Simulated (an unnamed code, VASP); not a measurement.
One calculation of KTaO3, two programs

```
CELL_PARAMETERS angstrom
3.98830 0.00000 0.00000
0.00000 3.98830 0.00000
0.00000 0.00000 3.98830
ATOMIC_POSITIONS crystal
K 0.50000 0.50000 0.50000
Ta 0.00000 0.00000 0.00000
O 0.50000 0.00000 0.00000
O 0.00000 0.50000 0.00000
O 0.00000 0.00000 0.50000
```

Alike in both runs: task relaxation of the atoms; functional PBEsol; k mesh 6 × 6 × 6; occupations fermi-dirac, width 0.02 eV; no spin polarisation.

|  | VASP | unnamed code |
| --- | --- | --- |
| version | VASP 6.6.1 | unnamed code |
| potentials or method | VASP PAW PBE potentials, release 64 (K_sv, Ta_pv, O) | plane-wave PAW, scalar-relativistic |
| plane-wave cutoff (eV) | 520 | 420 |
| valence electrons in the cell | 38 | 40 |

|  | VASP | unnamed code | unnamed code less VASP |
| --- | --- | --- | --- |
| gap on the k mesh at the Fermi level, each at its own relaxed structure (eV) | 2.08 | 2.13 | +0.046 |

VASP's potentials were made for PBE, not for PBEsol. VASP's potentials hold 38 valence electrons a cell and the unnamed code's 40, so a difference there can come from the potentials and not from the codes. The unnamed code's warnings: stress scf threshold loose.

Neither program's run includes spin-orbit coupling. Noted on VASP's run: the relaxation stopped at its first step, so nothing moved.

Cost of the runs:

|  | VASP | unnamed code |
| --- | --- | --- |
| wall time | not given | 11 s |
| run on | 1 core | 1 thread |
| processor | virtual AMD Turin | Intel Xeon at 2.6 GHz (Ice Lake) |
| launch command | `mpirun -np 1 vasp_std > vasp.out` | `dft run input.yaml --threads 1 --pin off --max-ram 2560MiB --backend cpu --events-out ev --progress --plain --runs-dir out` |

Each run was timed once on a shared host, so it is rough. The unnamed code's time covers its whole relaxation. The unnamed code was a development build. These times show the scale of the cost.
